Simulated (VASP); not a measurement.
Input of a VASP 6.6.1 run:

File INCAR:

```
SYSTEM = NiO
PREC = Accurate
ENCUT = 700
EDIFF = 1E-6
ISMEAR = 0
SIGMA = 0.2
LREAL = .False.
LASPH = .True.
NELM = 120
ALGO = Normal
ISIF = 2
LWAVE = .False.
LCHARG = .True.
GGA = PE
LELF = .True.
LVHAR = .True.
NBANDS = 32
GGA_COMPAT = .False.
```

The input KPOINTS:

```
Automatic mesh
0
Gamma
  8 6 4
  0 0 0
```

Contents of POSCAR:

```
NiO
1.0
   -1.7651599711      0.0000000000     -2.2450606805
    1.7651599711      3.3931508422      0.0000000000
    3.5303199422     -3.3931508422     -2.2450606805
Ni O
2 2
Direct
    0.8695855654      0.6231951885      0.6231951885
    0.3695855654      0.1231951885      0.1231951885
    0.4867034246      0.8289011415      0.8289011415
    0.9867034246      0.3289011415      0.3289011415
```

Potentials or basis: VASP PAW PBE potentials, release 64 (Ni_sv_GW, O).

Launch:

```console
$ cat potpaw_PBE.64/Ni_sv_GW/POTCAR potpaw_PBE.64/O/POTCAR > POTCAR
$ mpirun -np 1 vasp_std > vasp.out
```

Problem. What does it give for the pressure?

Solution. -0.4 GPa.

Problem. Predict the band gap on the k mesh.

Solution. Zero (bands 24 and 25 overlap by 0.45 eV).

Problem. What does it give for the largest force?

Solution. 0.017 eV/Å.

Stress tensor (GPa, compression positive):
```
 0.09  0.00  0.08
 0.00 -0.85  0.00
 0.08  0.00 -0.47
```

Caveat: the run has no spin polarisation; semilocal functionals often make such compounds metallic where correlation or magnetic order opens a gap, which also shifts bond lengths. With open d or f shells a metallic result of PBE can be an artefact of self-interaction; +U or a hybrid may open a gap.

Cost: the PBE single point behind this (4 atoms in its input) took 9.3 min on one MPI rank of Intel Xeon Platinum 8259CL (Skylake/Cascade Lake). The host was shared with other jobs.
